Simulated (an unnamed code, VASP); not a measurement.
**CaTa2 in VASP and in the unnamed code**

```
Ca Ta
1.0
     3.32004    0.00000    0.00000
    -1.66002    2.87524    0.00000
     0.00000    0.00000   14.79710
Ca Ta
2 4
Direct
  0.33333 0.66667 0.25000
  0.66667 0.33333 0.75000
  0.33333 0.66667 0.56306
  0.66667 0.33333 0.06306
  0.33333 0.66667 0.93694
  0.66667 0.33333 0.43694
```

Alike in both runs: functional PBE; k mesh 12 × 12 × 4; occupations gaussian, width 0.1 eV; no spin polarisation.

The unnamed code relaxed the structure, and its values are those at the end. VASP's run is a single point on that final structure, the one shown.

|  | VASP | unnamed code |
| --- | --- | --- |
| version | VASP 6.6.1 | unnamed code |
| potentials or method | VASP PAW PBE potentials, release 64 (Ca_sv, Ta_pv) | scalar-relativistic, plane waves, PAW |
| plane-wave cutoff (eV) | 520 | 420 |
| valence electrons in the cell | 64 | 72 |

```csv
,VASP,unnamed code,unnamed code less VASP
gap on the k mesh at the Fermi level (eV),none,none,-
pressure (GPa),0.1,0.0,-0.08
rms of the force components (eV/Å),0.002,0.003,+0.0010
```

A gap of «none» marks a metal or a gap that the smearing closes. VASP's potentials hold 64 valence electrons a cell and the unnamed code's 72, so a difference there can come from the potentials and not from the codes.

Spin-orbit coupling is off throughout.

Time and hardware:

- unnamed code: 53 s of wall time on 1 thread of an Intel Xeon 6975P-C (Granite Rapids), started by `dft run input.yaml --threads 1 --pin off --max-ram 2560MiB --backend cpu --events-out ev --progress --plain --runs-dir out`.

Each time is that of a single run on a shared host, so it is rough. The unnamed code's time covers its whole relaxation, of 5 steps. The unnamed code was a development build. These times show the scale of the cost.
